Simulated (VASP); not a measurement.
Input of a VASP 6.6.1 run:

Contents of INCAR:

```
SYSTEM = CdBiO4
  ALGO = Normal
  EDIFF = 1E-6
  ENCUT = 520
  GGA = PE
  ISIF = 2
  ISMEAR = 0
  LASPH = .True.
  LCHARG = .True.
  LELF = .True.
  LREAL = .False.
  LVHAR = .True.
  LWAVE = .False.
  NBANDS = 34
  NELM = 80
  PREC = Accurate
  SIGMA = 0.1
```

The input KPOINTS:

```
k-points
0
Gamma
  4 4 4
  0 0 0
```

File POSCAR:

```
CdBiO4
1.0
    0.0000000000      3.3577520494      3.3577520494
    3.3577520494      0.0000000000      3.3577520494
    3.3577520494      3.3577520494      0.0000000000
Cd Bi O
1 1 4
Direct
    0.0000000000      0.0000000000      0.0000000000
    0.2500000000      0.2500000000      0.2500000000
    0.6256035299      0.6256035299      0.1231894104
    0.6256035299      0.6256035299      0.6256035299
    0.6256035299      0.1231894104      0.6256035299
    0.1231894104      0.6256035299      0.6256035299
```

Potentials or basis: VASP PAW PBE potentials, release 64 (Cd, Bi_d, O).

Run with:

```bash
$ cat potpaw_PBE.64/Cd/POTCAR potpaw_PBE.64/Bi_d/POTCAR potpaw_PBE.64/O/POTCAR > POTCAR
$ mpirun -np 1 vasp_std > vasp.out
```

Problem. What does it give for the band gap on the k mesh?

Solution. Zero (an odd number of electrons rules out a gap without spin polarisation).

Problem. Estimate the pressure.

Solution. 0.2 GPa.

Problem. What does it give for the largest force?

Solution. 0.003 eV/Å.

Forces on the atoms (eV/Å):
```
Cd   0.000  0.000  0.000
Bi   0.000  0.000  0.000
O    0.002  0.002 -0.002
O   -0.002 -0.002 -0.002
O    0.002 -0.002  0.002
O   -0.002  0.002  0.002
```

Caveat: the k points lie up to 0.41 Å⁻¹ apart, too coarse for converged energies and pressures of a metal; spin-orbit coupling is left out, which moves the levels of the heavy elements; an odd number of electrons without spin polarisation forces a metal; a magnetic or distorted state may lie lower.

Run time: the PBE single point behind this (6 atoms in its input) took 17 s (wall time) on one MPI rank of Intel Xeon 8481C. The host was shared with other jobs, which can slow a run.
